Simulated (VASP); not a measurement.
# Al in VASP: relaxation of the atoms with PBE

Aim: the relaxation of the atoms of Al with PBE.

Program: VASP 6.6.1. These are calculated values, not measurements. Logs are shortened: lines on timing, memory, paths and dates and some standing lists are left out, and cuts for length are marked.

## 1. The cell of the first run

The cell holds a slab with vacuum, 13 atoms: a = 5.714 Å, b = 5.714 Å, c = 19.675 Å, α = 90.00°, β = 90.00°, γ = 90.00°.

## 2. Relaxation of the atoms, PBE

The input, INCAR:

```
SYSTEM = Al
PREC     = Accurate       ! precision mode
ENCUT    = 520            ! plane-wave cutoff, eV
EDIFF    = 1E-6           ! SCF threshold, eV
ISMEAR   = 0              ! smearing method
SIGMA    = 0.1            ! smearing width, eV
LREAL    = .FALSE.        ! projectors in reciprocal space
LASPH    = .TRUE.         ! aspherical terms in the spheres
NELM     = 100            ! most SCF steps
ALGO     = Normal         ! electronic algorithm
ISIF     = 2              ! what is computed and relaxed
LWAVE    = .FALSE.        ! write WAVECAR
LCHARG   = .FALSE.        ! write CHGCAR
LDIPOL   = .TRUE.       
IDIPOL   = 3            
DIPOL    = 0.5 0.5 0.324
GGA      = PE             ! functional
IBRION   = 2              ! ionic algorithm
NSW      = 36             ! ionic steps
EDIFFG   = -0.025         ! ionic threshold
```

The input, KPOINTS:

```
Automatic mesh
0
G
  5 5 1
  0 0 0
```

The input, POSCAR:

```
Al
1.0
    5.7135165838      0.0000000000      0.0000000000
    0.0000000000      5.7135165838      0.0000000000
    0.0000000000      0.0000000000     19.6746954281
Al
13
Selective dynamics
Direct
    0.2500000000      0.2500000000      0.2033068321  F F F
    0.2500000000      0.7500000000      0.2033068321  F F F
    0.7500000000      0.2500000000      0.2033068321  F F F
    0.7500000000      0.7500000000      0.2033068321  F F F
    0.0000000000      0.0000000000      0.3092728605  F F F
    0.0000000000      0.5000000000      0.3092728605  F F F
    0.5000000000      0.0000000000      0.3092728605  F F F
    0.5000000000      0.5000000000      0.3092728605  F F F
    0.2500000000      0.2500000000      0.4154928577  F F F
    0.2500000000      0.7500000000      0.4154928577  F F F
    0.7500000000      0.2500000000      0.4154928577  F F F
    0.7500000000      0.7500000000      0.4154928577  F F F
    0.5000000000      0.5000000000      0.5022748671  F F T
```

Potentials or basis: VASP PAW PBE potentials, release 64 (Al).

The run is started by

```sh
cat potpaw_PBE.64/Al/POTCAR > POTCAR
mpirun -np 1 vasp_std > vasp.out
```

OUTCAR:

```text
SYSTEM = Al
   PREC = Accurate
   ENCUT = 520
   EDIFF = 1E-6
   ISMEAR = 0
   LREAL = .FALSE.
   LASPH = .TRUE.
   NELM = 100
   ISIF = 2
   GGA = PE
   IBRION = 2
   NSW = 36
   EDIFFG = -0.025

 ion  position               nearest neighbor table
   1  0.250  0.250  0.203-   2 2.86   3 2.86   2 2.86   3 2.86   7 2.90   8 2.90   5 2.90   6 2.90

   2  0.250  0.750  0.203-   1 2.86   4 2.86   1 2.86   4 2.86   7 2.90   8 2.90   5 2.90   6 2.90

   3  0.750  0.250  0.203-   1 2.86   4 2.86   4 2.86   1 2.86   7 2.90   8 2.90   5 2.90   6 2.90
[... 4 lines left out ...]
                            11 2.91  12 2.91   9 2.91  10 2.91
   6  0.000  0.500  0.309-   5 2.86   8 2.86   5 2.86   8 2.86   1 2.90   2 2.90   3 2.90   4 2.90
                            11 2.91  12 2.91   9 2.91  10 2.91
   7  0.500  0.000  0.309-   5 2.86   8 2.86   8 2.86   5 2.86   1 2.90   2 2.90   3 2.90   4 2.90
                            11 2.91  12 2.91   9 2.91  10 2.91
   8  0.500  0.500  0.309-   6 2.86   7 2.86   7 2.86   6 2.86   1 2.90   2 2.90   3 2.90   4 2.90
                            11 2.91  12 2.91   9 2.91  10 2.91
   9  0.250  0.250  0.415-  13 2.64  11 2.86  10 2.86  10 2.86  11 2.86   6 2.91   7 2.91   8 2.91
                             5 2.91
  10  0.250  0.750  0.415-  13 2.64  12 2.86   9 2.86   9 2.86  12 2.86   6 2.91   7 2.91   8 2.91
                             5 2.91
  11  0.750  0.250  0.415-  13 2.64  12 2.86   9 2.86  12 2.86   9 2.86   6 2.91   7 2.91   8 2.91
                             5 2.91
  12  0.750  0.750  0.415-  13 2.64  11 2.86  10 2.86  11 2.86  10 2.86   6 2.91   7 2.91   8 2.91
                             5 2.91
  13  0.500  0.500  0.502-   9 2.64  10 2.64  11 2.64  12 2.64

  LATTYP: Found a simple tetragonal cell.
 ALAT       =     5.7135165838
 C/A-ratio  =     3.4435351923

  Lattice vectors:

 A1 = (   5.7135165838,   0.0000000000,   0.0000000000)
 A2 = (   0.0000000000,   5.7135165838,   0.0000000000)
 A3 = (   0.0000000000,   0.0000000000,  19.6746954281)

Analysis of symmetry for initial positions (statically):
=====================================================================
 Subroutine PRICEL returns:
 Original cell was already a primitive cell.

 Routine SETGRP: Setting up the symmetry group for a
 simple tetragonal supercell.

 Subroutine GETGRP returns: Found  8 space group operations
 (whereof  8 operations were pure point group operations)
 out of a pool of 16 trial point group operations.

The static configuration has the point symmetry C_4v.

Analysis of symmetry for dynamics (positions and initial velocities):
=====================================================================
 Subroutine PRICEL returns:
 Original cell was already a primitive cell.

 Routine SETGRP: Setting up the symmetry group for a
 simple tetragonal supercell.

 Subroutine GETGRP returns: Found  8 space group operations
 (whereof  8 operations were pure point group operations)
 out of a pool of 16 trial point group operations.

The dynamic configuration has the point symmetry C_4v.

Analysis of constrained symmetry for selective dynamics:
=====================================================================
 Subroutine PRICEL returns:
 Original cell was already a primitive cell.

 Routine SETGRP: Setting up the symmetry group for a
 simple tetragonal supercell.

 Subroutine GETGRP returns: Found  8 space group operations
 (whereof  8 operations were pure point group operations)
 out of a pool of 16 trial point group operations.

The constrained configuration has the point symmetry C_4v.

 Subroutine INISYM returns: Found  8 space group operations
 (whereof  8 operations are pure point group operations),
 and found     1 'primitive' translations

----------------------------------------------------------------------------------------

                                     Primitive cell

  volume of cell :     642.2661

  direct lattice vectors                    reciprocal lattice vectors
     5.713516584  0.000000000  0.000000000     0.175023558  0.000000000  0.000000000
[... 74 lines left out ...]
   dimension x,y,z NGX =    42 NGY =   42 NGZ =  150
   dimension x,y,z NGXF=    84 NGYF=   84 NGZF=  300
   ions per type =              13
   NGX,Y,Z   is equivalent  to a cutoff of  12.22, 12.22, 12.67 a.u.
   NGXF,Y,Z  is equivalent  to a cutoff of  24.44, 24.44, 25.35 a.u.
 SYSTEM =  Al
   PREC   = accura    normal or accurate (medium, high low for compatibility)
   ISTART =      0    job   : 0-new  1-cont  2-samecut
   ICHARG =      2    charge: 1-file 2-atom 10-const
   ISPIN  =      1    spin polarized calculation?
   LNONCOLLINEAR =      F non collinear calculations
   LSORBIT =      F    spin-orbit coupling
   LASPH  =      T    aspherical Exc in radial PAW
   ENCUT  =  520.0 eV  38.22 Ry    6.18 a.u.  10.62 10.62 36.58*2*pi/ulx,y,z
   NELM   =    100;   NELMIN=  2; NELMDL= -5     # of ELM steps
   EDIFF  = 0.1E-05   stopping-criterion for ELM
   LREAL  =      F    real-space projection
   EDIFFG = -.3E-01   stopping-criterion for IOM
   NSW    =     36    number of steps for IOM
   IBRION =      2    ionic relax: 0-MD 1-quasi-New 2-CG
   NFREE  =      1    steps in history (QN), initial steepest desc. (CG)
   ISIF   =      2    stress and relaxation
   ISYM   =      2    0-nonsym 1-usesym 2-fastsym
   POTIM  = 0.5000    time-step for ionic-motion
   TEBEG  =    0.0;   TEEND  =   0.0 temperature during run
   PSTRESS=    0.0 pullay stress
   NELECT =      39.0000    total number of electrons
   NUPDOWN=      -1.0000    fix difference up-down
   EMIN   =  10.00;   EMAX   =-10.00  energy-range for DOS
   EFERMI =   0.00;   METHOD = LEGACY
   ISMEAR =     0;   SIGMA  =   0.10  broadening in eV -4-tet -1-fermi 0-gaus
   EFERMI_NEDOS =   21; number of points for ismear=-14 and -15
   IALGO  =     38    algorithm
   IMIX   =      4    mixing-type and parameters
     AMIX     =   0.40;   BMIX     =  1.00
     AMIX_MAG =   1.60;   BMIX_MAG =  1.00
  volume/ion in A,a.u.               =      49.41       333.40
  Fermi-wavevector in a.u.,A,eV,Ry     =   0.643465  1.215972  5.633448  0.414047
  Thomas-Fermi vector in A             =   1.710473
   LORBIT       =      0    0 simple, 1 ext, 2 COOP (PROOUT), +10 PAW based schemes
   GGA     = PE    functional components
   LHFCALC =     F    Hartree Fock is set to
   AEXX    =    0.0000 exact exchange contribution
   IVDW    =     0    specifies the selected vdW correction
   LEPSILON=     F    determine dielectric tensor
   LRPA    =     F    only Hartree local field effects (RPA)
 conjugate gradient relaxation of ions
 non-spin polarized calculation
 Gauss-broadening in eV      SIGMA  =   0.10
  energy-cutoff  :      520.00
  volume of cell :      642.27
 maximum number of plane-waves:     17320
   NGX = 21   NGY = 21   NGZ = 73

--------------------------------------- Ionic step        1  -------------------------------------------

 number of electron      38.9999999 magnetization

 Free energy of the ion-electron system (eV)
  ---------------------------------------------------
  ext. energy  EPLUGINS =         0.00000000
  ---------------------------------------------------
  free energy    TOTEN  =       -44.38903682 eV

  energy without entropy =      -44.36177368  energy(sigma->0) =      -44.37540525

------------------------ aborting loop because EDIFF is reached ----------------------------------------

  FORCE on cell =-STRESS in cart. coord.  units (eV):
  Direction    XX          YY          ZZ          XY          YZ          ZX
  --------------------------------------------------------------------------------------
  -------------------------------------------------------------------------------------
  Total       -5.9358659     -5.9358659      0.2428266      0.0000000      0.0000000      0.0000000
  in kB      -14.8074290    -14.8074290      0.6057479      0.0000000      0.0000000      0.0000000
  external PRESSURE =      -9.6697034 kB  Pullay stress =       0.0000000 kB
[... 130 lines left out ...]
 number of electron      38.9999999 magnetization

------------------------ aborting loop because EDIFF is reached ----------------------------------------

 vacuum level on the upper side and lower side of the slab       (xc-potential included)        -0.067        -0.004

  FORCE on cell =-STRESS in cart. coord.  units (eV):
  Direction    XX          YY          ZZ          XY          YZ          ZX
  --------------------------------------------------------------------------------------
  -------------------------------------------------------------------------------------
  Total       -7.2234393     -7.2234393     -0.6309981      0.0000000      0.0000000     -0.0000000
  in kB      -18.0193703    -18.0193703     -1.5740686      0.0000000      0.0000000     -0.0000000
  external PRESSURE =     -12.5376030 kB  Pullay stress =       0.0000000 kB
[... 28 lines left out ...]
  FREE ENERGIE OF THE ION-ELECTRON SYSTEM (eV)
  ---------------------------------------------------
  free  energy   TOTEN  =       -44.4147938813 eV

  energy  without entropy=      -44.3827424876  energy(sigma->0) =      -44.39876818

 dipolmoment           0.000000      0.000000      0.003148 electrons x Angstroem

--------------------------------------- Ionic step        5  -------------------------------------------

 number of electron      38.9999999 magnetization

 dipolmoment           0.000000      0.000000     -0.004231 electrons x Angstroem

 Free energy of the ion-electron system (eV)
  ---------------------------------------------------
  ext. energy  EPLUGINS =         0.00000000
  ---------------------------------------------------
  free energy    TOTEN  =       -44.41871464 eV

  energy without entropy =      -44.38541470  energy(sigma->0) =      -44.40206467

 E-fermi :  -0.1154     XC(G=0):  -4.5491

 val. band max:       -0.1263596527   @ k =   0.4000   0.2000   0.0000
 cond. band min:      -0.0693781666   @ k =   0.2000   0.2000   0.0000
 fundamental gap:      0.0569814861
 Fermi energy:        -0.1154384193

 k-point     1 :       0.0000    0.0000    0.0000
  band No.  band energies     occupation
      1     -10.3663      2.00000
      2      -8.4618      2.00000
      3      -6.1701      2.00000
      4      -5.9612      2.00000
      5      -5.9612      2.00000
      6      -5.7989      2.00000
[... 163 lines left out ...]
     25       1.0208      0.00000
     26       2.1122      0.00000

------------------------ aborting loop because EDIFF is reached ----------------------------------------

 vacuum level on the upper side and lower side of the slab       (xc-potential included)        -0.200         0.001

  FORCE on cell =-STRESS in cart. coord.  units (eV):
  Direction    XX          YY          ZZ          XY          YZ          ZX
  --------------------------------------------------------------------------------------
  -------------------------------------------------------------------------------------
  Total       -6.9194370     -6.9194370     -0.4963789      0.0000000      0.0000000      0.0000000
  in kB      -17.2610154    -17.2610154     -1.2382516      0.0000000      0.0000000      0.0000000
  external PRESSURE =     -11.9200941 kB  Pullay stress =       0.0000000 kB
[... 28 lines left out ...]
  FREE ENERGIE OF THE ION-ELECTRON SYSTEM (eV)
  ---------------------------------------------------
  free  energy   TOTEN  =       -44.4187146448 eV

  energy  without entropy=      -44.3854146965  energy(sigma->0) =      -44.40206467

 reached required accuracy - stopping structural energy minimisation

 vacuum level on the upper side and lower side of the slab         3.971         4.148
```

It took 18 min on 1 thread of AMD EPYC 7R13, shared host; peak memory 0.65 GiB.

Results:

```yaml
Free_energy: -44.4187 eV
Energy_gained_by_relaxing: 2.3 meV/atom
Ionic_steps: 5
Band_gap_on_the_k_mesh: zero (an odd number of electrons rules out a gap without spin polarisation)
```

Step by step:
| step | energy change (eV) | largest force on free atoms (eV/Å) | pressure (GPa) |
| --- | --- | --- | --- |
| 1 | 0.0000 | 0.4384 | -0.97 |
| 2 | -0.0084 | 0.3614 | -1.00 |
| 3 | -0.0248 | 0.1611 | -1.10 |
| 4 | -0.0258 | 0.1231 | -1.25 |
| 5 | -0.0297 | 0.0159 | -1.19 |

Final structure:
```cif
data_structure
_symmetry_space_group_name_H-M 'P 1'
_symmetry_Int_Tables_number 1
_cell_length_a 5.7135
_cell_length_b 5.7135
_cell_length_c 19.6747
_cell_angle_alpha 90.000
_cell_angle_beta 90.000
_cell_angle_gamma 90.000
_cell_volume 642.27
loop_
_atom_site_label
_atom_site_type_symbol
_atom_site_fract_x
_atom_site_fract_y
_atom_site_fract_z
_atom_site_occupancy
Al1 Al 0.25000 0.25000 0.20331 1
Al2 Al 0.25000 0.75000 0.20331 1
Al3 Al 0.75000 0.25000 0.20331 1
Al4 Al 0.75000 0.75000 0.20331 1
Al5 Al 0.00000 0.00000 0.30927 1
Al6 Al 0.00000 0.50000 0.30927 1
Al7 Al 0.50000 0.00000 0.30927 1
Al8 Al 0.50000 0.50000 0.30927 1
Al9 Al 0.25000 0.25000 0.41549 1
Al10 Al 0.25000 0.75000 0.41549 1
Al11 Al 0.75000 0.25000 0.41549 1
Al12 Al 0.75000 0.75000 0.41549 1
Al13 Al 0.50000 0.50000 0.51023 1
```

Levels at points of the mesh, in eV from the Fermi level:
| k point | band 17 | band 18 | band 19 | band 20 | band 21 | band 22 | band 23 | band 24 |
| --- | --- | --- | --- | --- | --- | --- | --- | --- |
| (0.00, 0.00, 0.00) | -1.01 | -0.84 | -0.53 | -0.25 | -0.22 | -0.20 | -0.20 | 1.07 |

The gap in the log of VASP goes by the Fermi energy; the results here count the filled bands.